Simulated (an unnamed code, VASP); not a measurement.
Two plane-wave programs on BeGeSb2

The input POSCAR:

```
BeGeSb2
1.0
    4.1745184527      0.0000000000      0.0000000000
    0.0000000000      4.1745184527      0.0000000000
    0.0000000000      0.0000000000      5.8346868276
Be Sb Ge
1 2 1
Direct
    0.0000000000      0.0000000000      0.0000000000
    0.0000000000      0.5000000000      0.2194401828
    0.5000000000      0.0000000000      0.7805598172
    0.5000000000      0.5000000000      0.5000000000
```

The input INCAR.step1:

```
SYSTEM = BeGeSb2
ALGO = Normal
EDIFF = 1E-4
ENCUT = 520
GGA = PE
ISMEAR = -1
LASPH = .True.
LCHARG = .False.
LREAL = .False.
LWAVE = .True.
NBANDS = 21
NELM = 80
PREC = Accurate
SIGMA = 0.02
```

Contents of INCAR.step2:

```
SYSTEM = BeGeSb2
ALGO = Normal
BPARAM = 11.95
CPARAM = 0.0093
EDIFF = 1E-6
ENCUT = 520
ISIF = 2
ISMEAR = -1
ISTART = 1
IVDW_NL = 2
LASPH = .True.
LCHARG = .False.
LMIXTAU = .True.
LREAL = .False.
LUSE_VDW = .True.
LWAVE = .False.
METAGGA = R2SCAN
NBANDS = 21
NELM = 80
PREC = Accurate
SIGMA = 0.02
```

File KPOINTS:

```
k-points
0
Gamma
  4 4 4
  0 0 0
```

Input for the unnamed code:

```yaml
crystal:
  lattice:
    - [4.1745184527, 0.0, 0.0]
    - [0.0, 4.1745184527, 0.0]
    - [0.0, 0.0, 5.8346868276]
  atoms:
    - { symbol: Be, position: [0.0, 0.0, 0.0] }
    - { symbol: Sb, position: [0.0, 0.5, 0.2194401828] }
    - { symbol: Ge, position: [0.5, 0.5, 0.5] }
    - { symbol: Sb, position: [0.5, 0.0, 0.7805598172] }
kpoints:
  mp_grid: { grid: [4, 4, 4] }
hamiltonian:
  xc: r2scan
  dispersion: rvv10
scf:
  occupations: { method: fermi_dirac, width: 0.02 }
  n_extra_bands: 5
output:
  forces: true
  stress: true
  eigenvalues: true
```

Alike in both runs: task single point; functional r2SCAN; dispersion rVV10; k mesh 4 × 4 × 4; occupations fermi-dirac, width 0.02 eV; no spin polarisation.

|  | VASP | unnamed code |
| --- | --- | --- |
| version | VASP 6.6.1 | unnamed code |
| potentials or method | VASP PAW PBE potentials, release 64 (Be, Sb, Ge_d) | plane waves |
| plane-wave cutoff (eV) | 520 | 500 |
| valence electrons in the cell | 26 | 46 |

```tsv
	VASP	unnamed code	unnamed code less VASP
pressure (GPa)	-0.3	-0.6	-0.33
rms of the force components (eV/Å)	0.019	0.016	-0.0035
```

VASP's potentials were made for PBE, not for r2SCAN. VASP's potentials hold 26 valence electrons a cell and the unnamed code's 46, so a difference there can come from the potentials and not from the codes.

The k mesh is coarse, so the values compare programs but aren't converged. Neither program's run includes spin-orbit coupling.

Cost of the runs:

|  | unnamed code | VASP |
| --- | --- | --- |
| wall time | 5.5 s | not given |
| run on | 4 threads | 1 core |
| processor | Arm Neoverse V1 | Intel Xeon 8259CL |
| launch command | `dft run input.yaml --threads 4 --pin off --max-ram 3686MiB --backend cpu --events-out ev --progress --plain --runs-dir out` | `mpirun -np 1 vasp_std > vasp.out` |

Each run was timed once on a shared host, so it is rough. A time includes anything else that the run computed. The unnamed code was a development build.
